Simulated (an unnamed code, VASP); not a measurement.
## Two plane-wave programs on Co

POSCAR

```
Co
1.0
    2.4271453599      0.0000000000      0.0000000000
   -1.2135726799      2.1019695403      0.0000000000
    0.0000000000      0.0000000000      3.9126468420
Co
2
Direct
    0.3333333333      0.6666666667      0.2500000000
    0.6666666667      0.3333333333      0.7500000000
```

Contents of INCAR.step1:

```
SYSTEM = Co
PREC     = Accurate       ! precision mode
ENCUT    = 520            ! plane-wave cutoff, eV
ISMEAR   = 0              ! smearing method
SIGMA    = 0.3            ! smearing width, eV
LREAL    = .False.        ! projectors in reciprocal space
LASPH    = .True.         ! aspherical terms in the spheres
NELM     = 100            ! most SCF steps
NBANDS   = 16             ! bands
GGA      = PE             ! functional
ALGO     = Normal         ! electronic algorithm
EDIFF    = 1E-4           ! SCF threshold, eV
LWAVE    = .True.         ! write WAVECAR
LCHARG   = .False.        ! write CHGCAR
```

File INCAR.step2:

```
SYSTEM = Co
PREC     = Accurate       ! precision mode
ENCUT    = 520            ! plane-wave cutoff, eV
EDIFF    = 1E-7           ! SCF threshold, eV
ISMEAR   = 0              ! smearing method
SIGMA    = 0.3            ! smearing width, eV
LREAL    = .False.        ! projectors in reciprocal space
LASPH    = .True.         ! aspherical terms in the spheres
NELM     = 100            ! most SCF steps
ALGO     = Normal         ! electronic algorithm
ISIF     = 2              ! what is computed and relaxed
LWAVE    = .False.        ! write WAVECAR
LCHARG   = .True.         ! write CHGCAR
METAGGA  = R2SCAN         ! meta-GGA
LMIXTAU  = .True.       
LELF     = .True.         ! ELF
LVHAR    = .True.       
NBANDS   = 16             ! bands
ISTART   = 1
```

KPOINTS

```
regular mesh
0
Gamma
  15 15 8
  0 0 0
```

Input for the unnamed code:

```yaml
crystal:
  lattice:
    - [2.4271453599, 0.0, 0.0]
    - [-1.2135726799, 2.1019695403, 0.0]
    - [0.0, 0.0, 3.912646842]
  atoms:
    - { symbol: Co, position: [0.3333333333, 0.6666666667, 0.25] }
    - { symbol: Co, position: [0.6666666667, 0.3333333333, 0.75] }
hamiltonian:
  xc: r2scan
  pseudopotentials:
    kind: paw
    paw:
      Co: "pseudopotentials/Co.paw"
basis:
  ecutwfc: 500
  fft_grid_basis: typed
kpoints:
  mp_grid: { grid: [15, 15, 8], shift: [0, 0, 0] }
magnetization:
  spin_polarized: false
scf:
  occupations: { method: gaussian, width: 0.3 }
  lower_state_search: "off"
output:
  stress: true
  write_density: true
  write_potential: true
  elf: true
  volumetric_format: npy
```

Alike in both runs: task single point; functional r2SCAN; k mesh 15 × 15 × 8; occupations gaussian, width 0.3 eV; no spin polarisation.

```csv
,VASP,unnamed code
version,VASP 6.6.1,unnamed code
potentials or method,"VASP PAW PBE potentials, release 64 (Co)","plane waves (500 eV) with PAW, scalar-relativistic"
plane-wave cutoff (eV),520,500
valence electrons in the cell,18,34
```

```csv
,VASP,unnamed code,unnamed code less VASP
pressure (GPa),0.5,0.3,-0.24
"traceless stress, the component that is largest in VASP (GPa)",-0.13,-0.08,+0.055
```

VASP's potentials were made for PBE, not for r2SCAN. With one functional, cell and mesh, what is left measures potentials, basis and numerics. VASP's potentials hold 18 valence electrons a cell and the unnamed code's 34, so a difference there can come from the potentials and not from the codes.

Cost of the runs:

- unnamed code: 3.3 s of wall time on 2 threads of an AMD EPYC 9R14 (Zen 4), started by `dft run input.yaml --threads 2 --pin off --max-ram 5120MiB --backend cpu --events-out ev --progress --plain --runs-dir out`.

Each run was timed once on a host shared with other jobs, which can slow it. A time includes anything else that the run computed. The unnamed code was a development build.
